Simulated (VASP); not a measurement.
YN:

```
Y N
1.0
     0.00000    2.64799    2.64799
     2.64799    0.00000    2.64799
     2.64799    2.64799    0.00000
Y N
1 1
Direct
  0.00000 0.00000 0.00000
  0.25000 0.25000 0.25000
```

Base run:

- Program: VASP 6.6.1
- Functional: PBEsol
- Potentials or basis: VASP PAW PBE potentials, release 64 (Y_sv, N)
- Cutoff: 600 eV
- k mesh: 6 × 6 × 6
- Occupations: gaussian, width 0.01 eV
- Spin: no spin polarisation

Its results: band gap on the k mesh 1.93 eV, indirect (least direct gap 2.15 eV); pressure -4.6 GPa.

Q: The run is repeated on the same cell with these changes: functional from PBEsol to PBE; occupations from gaussian, width 0.01 eV to fermi-dirac, width 0.05 eV. What comes out?

A: Band gap on the k mesh 2.03 eV, indirect (least direct gap 2.23 eV); pressure -1.3 GPa.

Caveats: the PAW data sets were made with another functional, which shifts forces and pressure a little (some runs).

A k mesh can miss the band edges.

Wall time of the runs with 2 atoms in the input: PBEsol single point, 14 s on one MPI rank of Intel Xeon Platinum 8488C (Sapphire Rapids); PBE single point, 21 s on one MPI rank of Intel Xeon 6975P-C. Each time covers all that its run computed. The hosts were shared with other jobs, which can slow a run.
